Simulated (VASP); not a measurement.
# Os (Fm-3m) in VASP: single point with PBEsol

Aim: the single point of Os with PBEsol.

Program: VASP 6.6.1. These are calculated values, not measurements. Logs are shortened: lines on timing, memory, paths and dates and some standing lists are left out, and cuts for length are marked.

**1. The cell of the first run**

The structure is cubic, space group Fm-3m (No. 225). The conventional cell has a = 3.890 Å, b = 3.890 Å, c = 3.890 Å, α = 90.00°, β = 90.00°, γ = 90.00°. Within 3.6 Å of Os (site symmetry m-3m) lie 12 Os at 2.75 Å.

This isn't the form of Os at room conditions, which is hcp.

**2. Single point, PBEsol**

Contents of INCAR:

```
SYSTEM = Os
PREC     = Accurate       ! precision mode
ENCUT    = 600            ! plane-wave cutoff, eV
EDIFF    = 1E-6           ! SCF threshold, eV
ISMEAR   = 1              ! smearing method
SIGMA    = 0.1            ! smearing width, eV
LREAL    = .False.        ! projectors in reciprocal space
LASPH    = .True.         ! aspherical terms in the spheres
NELM     = 120            ! most SCF steps
ALGO     = Normal         ! electronic algorithm
ISIF     = 2              ! what is computed and relaxed
LWAVE    = .False.        ! write WAVECAR
LCHARG   = .False.        ! write CHGCAR
GGA      = PS             ! functional
NBANDS   = 10             ! bands
GGA_COMPAT= .False.
```

Contents of KPOINTS:

```
regular mesh
0
Gamma
  18 18 18
  0 0 0
```

Contents of POSCAR:

```
Os
1.0
    0.0000000000      1.9450000000      1.9450000000
    1.9450000000      0.0000000000      1.9450000000
    1.9450000000      1.9450000000      0.0000000000
Os
1
Direct
    0.0000000000      0.0000000000      0.0000000000
```

Potentials or basis: VASP PAW PBE potentials, release 64 (Os).

Run with:

```console
$ cat potpaw_PBE.64/Os/POTCAR > POTCAR
$ mpirun -np 1 vasp_std > vasp.out
```

OUTCAR:

```text
SYSTEM = Os
   PREC = Accurate
   ENCUT = 600
   EDIFF = 1E-6
   ISMEAR = 1
   LREAL = .False.
   LASPH = .True.
   NELM = 120
   ISIF = 2
   GGA = PS

 ion  position               nearest neighbor table
   1  0.000  0.000  0.000-

  LATTYP: Found a face centered cubic cell.
 ALAT       =     3.8900000000

  Lattice vectors:

 A1 = (   0.0000000000,   1.9450000000,   1.9450000000)
 A2 = (   1.9450000000,   0.0000000000,   1.9450000000)
 A3 = (   1.9450000000,   1.9450000000,   0.0000000000)

Analysis of symmetry for initial positions (statically):
=====================================================================
 Subroutine PRICEL returns:
 Original cell was already a primitive cell.

 Routine SETGRP: Setting up the symmetry group for a
 face centered cubic supercell.

 Subroutine GETGRP returns: Found 48 space group operations
 (whereof 48 operations were pure point group operations)
 out of a pool of 48 trial point group operations.

The static configuration has the point symmetry O_h .

Analysis of symmetry for dynamics (positions and initial velocities):
=====================================================================
 Subroutine PRICEL returns:
 Original cell was already a primitive cell.

 Routine SETGRP: Setting up the symmetry group for a
 face centered cubic supercell.

 Subroutine GETGRP returns: Found 48 space group operations
 (whereof 48 operations were pure point group operations)
 out of a pool of 48 trial point group operations.

The dynamic configuration has the point symmetry O_h .

 Subroutine INISYM returns: Found 48 space group operations
 (whereof 48 operations are pure point group operations),
 and found     1 'primitive' translations

----------------------------------------------------------------------------------------

                                     Primitive cell

  volume of cell :      14.7160

  direct lattice vectors                    reciprocal lattice vectors
     0.000000000  1.945000000  1.945000000    -0.257069409  0.257069409  0.257069409
     1.945000000  0.000000000  1.945000000     0.257069409 -0.257069409  0.257069409
     1.945000000  1.945000000  0.000000000     0.257069409  0.257069409 -0.257069409

  length of vectors
     2.750645379  2.750645379  2.750645379     0.445257277  0.445257277  0.445257277

  position of ions in fractional coordinates (direct lattice)
     0.000000000  0.000000000  0.000000000

  ion indices of the primitive-cell ions
[... 79 lines left out ...]
   NFREE  =      0    steps in history (QN), initial steepest desc. (CG)
   ISIF   =      2    stress and relaxation
   ISYM   =      2    0-nonsym 1-usesym 2-fastsym
   POTIM  = 0.5000    time-step for ionic-motion
   TEBEG  =    0.0;   TEEND  =   0.0 temperature during run
   PSTRESS=    0.0 pullay stress
   NELECT =       8.0000    total number of electrons
   NUPDOWN=      -1.0000    fix difference up-down
   EMIN   =  10.00;   EMAX   =-10.00  energy-range for DOS
   EFERMI =   0.00;   METHOD = LEGACY
   ISMEAR =     1;   SIGMA  =   0.10  broadening in eV -4-tet -1-fermi 0-gaus
   EFERMI_NEDOS =   21; number of points for ismear=-14 and -15
   IALGO  =     38    algorithm
   IMIX   =      4    mixing-type and parameters
     AMIX     =   0.40;   BMIX     =  1.00
     AMIX_MAG =   1.60;   BMIX_MAG =  1.00
  volume/ion in A,a.u.               =      14.72        99.31
  Fermi-wavevector in a.u.,A,eV,Ry     =   1.336109  2.524880 24.288947  1.785187
  Thomas-Fermi vector in A             =   2.464761
   LORBIT       =      0    0 simple, 1 ext, 2 COOP (PROOUT), +10 PAW based schemes
   GGA     = PS    functional components
   LHFCALC =     F    Hartree Fock is set to
   AEXX    =    0.0000 exact exchange contribution
   IVDW    =     0    specifies the selected vdW correction
   LEPSILON=     F    determine dielectric tensor
   LRPA    =     F    only Hartree local field effects (RPA)
 non-spin polarized calculation
 Methfessel and Paxton  Order N= 1 SIGMA  =   0.10
  energy-cutoff  :      600.00
  volume of cell :       14.72
 maximum number of plane-waves:       531
 NGX is ok and might be reduce to    24

 number of electron       8.0000000 magnetization

 Free energy of the ion-electron system (eV)
  ---------------------------------------------------
  ext. energy  EPLUGINS =         0.00000000
  ---------------------------------------------------
  free energy    TOTEN  =       -12.05277835 eV

  energy without entropy =      -12.05292775  energy(sigma->0) =      -12.05282815

 E-fermi :   8.3950     XC(G=0): -13.8646

 val. band max:        8.3725185885   @ k =  -0.3889   0.3333   0.0000
 cond. band min:       8.4072724785   @ k =  -0.2222   0.2778   0.0556
 fundamental gap:      0.0347538900
 Fermi energy:         8.3950379379

 k-point     1 :       0.0000    0.0000    0.0000
  band No.  band energies     occupation
      1      -1.9830      2.00000
      2       5.6405      2.00000
      3       5.6405      2.00000
      4       5.6405      2.00000
      5       8.4754      0.01799
      6       8.4754      0.01799
      7      22.7352      0.00000
      8      28.2344      0.00000
      9      28.2344      0.00000
     10      28.2344      0.00000
[... 287 lines left out ...]
 k-point    24 :      -0.2222    0.0556    0.0000
  band No.  band energies     occupation
      1       0.2395      2.00000
      2       4.8568      2.00000
      3       6.0915      2.00000
      4       6.2006      2.00000
      5       8.1423      2.00205
      6       9.0586     -0.00000
      7      22.7768      0.00000
      8      25.7833      0.00000
      9      30.6880      0.00000
     10      31.8066      0.00000

 [... further k-points ...]

------------------------ aborting loop because EDIFF is reached ----------------------------------------

  FORCE on cell =-STRESS in cart. coord.  units (eV):
  Direction    XX          YY          ZZ          XY          YZ          ZX
  --------------------------------------------------------------------------------------
  -------------------------------------------------------------------------------------
  Total       -1.8510107     -1.8510107     -1.8510107      0.0000000     -0.0000000      0.0000000
  in kB     -201.5258241   -201.5258241   -201.5258241      0.0000000     -0.0000000      0.0000000
  external PRESSURE =    -201.5258241 kB  Pullay stress =       0.0000000 kB

 VOLUME and BASIS-vectors are now :
 -----------------------------------------------------------------------------
  energy-cutoff  :      600.00
  volume of cell :       14.72
      direct lattice vectors                 reciprocal lattice vectors
     0.000000000  1.945000000  1.945000000    -0.257069409  0.257069409  0.257069409
     1.945000000  0.000000000  1.945000000     0.257069409 -0.257069409  0.257069409
     1.945000000  1.945000000  0.000000000     0.257069409  0.257069409 -0.257069409

 POSITION                                       TOTAL-FORCE (eV/Angst)
 -----------------------------------------------------------------------------------
      0.00000      0.00000      0.00000         0.000000      0.000000      0.000000
 -----------------------------------------------------------------------------------
    total drift:                               -0.000000      0.000000     -0.000000

  FREE ENERGIE OF THE ION-ELECTRON SYSTEM (eV)
  ---------------------------------------------------
  free  energy   TOTEN  =       -12.0527783531 eV

  energy  without entropy=      -12.0529277491  energy(sigma->0) =      -12.05282815
```

OSZICAR:

```text
N       E                     dE             d eps       ncg     rms          rms(c)
DAV:   1     0.398292043915E+02    0.39829E+02   -0.45537E+03  3924   0.836E+02
DAV:   2    -0.115513422317E+02   -0.51381E+02   -0.47602E+02  3988   0.206E+02
DAV:   3    -0.128509853354E+02   -0.12996E+01   -0.12921E+01  4598   0.316E+01
DAV:   4    -0.128547425631E+02   -0.37572E-02   -0.37567E-02  4228   0.186E+00
DAV:   5    -0.128547557428E+02   -0.13180E-04   -0.13180E-04  4292   0.102E-01    0.152E+01
DAV:   6    -0.122175857753E+02    0.63717E+00   -0.78320E-01  4648   0.706E+00    0.635E+00
DAV:   7    -0.120575114837E+02    0.16007E+00   -0.45884E-01  4838   0.514E+00    0.362E-01
DAV:   8    -0.120545770899E+02    0.29344E-02   -0.19247E-03  4036   0.356E-01    0.263E-01
DAV:   9    -0.120527816321E+02    0.17955E-02   -0.86046E-04  4300   0.319E-01    0.266E-02
DAV:  10    -0.120527820568E+02   -0.42471E-06   -0.10419E-05  4246   0.241E-02    0.980E-03
DAV:  11    -0.120527783994E+02    0.36574E-05   -0.10129E-06  2780   0.147E-02    0.181E-03
DAV:  12    -0.120527783531E+02    0.46324E-07   -0.21224E-08  2020   0.128E-03
   1 F= -.12052778E+02 E0= -.12052828E+02  d E =0.149396E-03
```

It took 18 s on 1 thread of Intel Xeon 8481C, shared host; peak memory 0.17 GiB.

What came out:

* Free energy: -12.0528 eV
* Pressure: -20.2 GPa
* Band gap on the k mesh: zero (bands 4 and 5 overlap by 3.53 eV)

Levels at points of the mesh, in eV from the Fermi level:
```tsv
k point	band 1	band 2	band 3	band 4	band 5	band 6	band 7	band 8	band 9
(0.00, 0.00, 0.00)	-10.38	-2.75	-2.75	-2.75	0.08	0.08	14.34	19.84	19.84
(0.50, 0.00, 0.00)	-7.24	-2.89	-2.89	-0.19	2.32	2.32	8.40	13.85	19.90
(0.50, 0.50, 0.00)	-7.07	-6.38	2.27	2.28	2.95	2.95	11.48	11.97	11.97
```

Caveat: the cell stands under tension; the PAW data sets were made with another functional, which shifts forces and pressure a little; spin-orbit coupling is left out, which moves the levels of the heavy elements.

The gap in the log of VASP goes by the Fermi energy; the results here count the filled bands.